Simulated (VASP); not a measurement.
Write the native input for VASP 6.6.1 that does the following.

* Task: single point
* Functional: PBE
* Dispersion: D3(BJ)
* Potentials or basis: VASP PAW PBE potentials, release 64 (Al, F, H)
* Cutoff: 520 eV
* k mesh: 4 × 4 × 1
* Occupations: fermi-dirac, width 0.05 eV
* Spin: no spin polarisation
* Dipole correction: no
* Further INCAR settings: ALGO = Normal; EDIFF = 1e-06; NBANDS = 51; NELMDL = -8

The structure of Al20HF lies in POSCAR:

```
Al20HF
1.0
    5.7275650000      0.0000000000      0.0000000000
    0.0000000000      5.7275650000      0.0000000000
    0.0000000000      0.0000000000     21.1000000000
Al F H
20 1 1
Direct
    0.0000000000      0.0000000000      0.0473934123
    0.5000000873      0.0000000000      0.0473934123
    0.0000000000      0.5000000873      0.0473934123
    0.5000000873      0.5000000873      0.0473934123
    0.2480348979      0.2496631640      0.1409146919
    0.7478942622      0.2494335726      0.1409042180
    0.2480034709      0.7499909647      0.1409215640
    0.7479654967      0.7501210375      0.1409269668
   -0.0052816511     -0.0002500190      0.2352106161
    0.4955007931      0.0001964185      0.2353058768
   -0.0052313680      0.4993483269      0.2352159716
    0.4947587675      0.4997263235      0.2353893839
    0.2416232727      0.2493169436      0.3297101422
    0.7421661736      0.2494492860      0.3296479621
    0.2411043786      0.7496508551      0.3295058768
    0.7424331282      0.7500943246      0.3296324645
   -0.0119628498     -0.0000300302      0.4235688626
    0.4891167538     -0.0029169464      0.4224845024
   -0.0090136035      0.5000224354      0.4232031280
    0.4896222042      0.4987487702      0.4230019431
    0.6219774023      0.3301003131      0.5647828910
    0.6487049907      0.2262074721      0.5307168720
```

One way to write it, as run:

INCAR

```
SYSTEM = Al20HF
  PREC = Accurate
  ENCUT = 520
  EDIFF = 1E-6
  ISMEAR = -1
  SIGMA = 0.05
  LREAL = .FALSE.
  LASPH = .TRUE.
  NELM = 120
  ALGO = Normal
  ISIF = 2
  LWAVE = .FALSE.
  LCHARG = .FALSE.
  GGA = PE
  IVDW = 12
  NBANDS = 51
  GGA_COMPAT = .FALSE.
  NELMDL = -8
```

KPOINTS

```
Automatic mesh
0
G
  4 4 1
  0 0 0
```

Potentials or basis: VASP PAW PBE potentials, release 64 (Al, F, H).

Command:

```console
$ cat potpaw_PBE.64/Al/POTCAR potpaw_PBE.64/F/POTCAR potpaw_PBE.64/H/POTCAR > POTCAR
$ mpirun -np 1 vasp_std > vasp.out
```

Results of the run:

| Quantity | Value |
| --- | --- |
| Largest force | 0.267 eV/Å |
| Band gap on the k mesh | zero (bands 34 and 35 overlap by 0.62 eV) |
| Dispersion energy per atom | -0.242 eV |

Caveat: there is no dipole correction, which matters where the two faces differ.

Wall time 21 min on 1 thread of Oxide Virtual Turin-like Processor, on a shared host, peak memory 0.86 GiB.
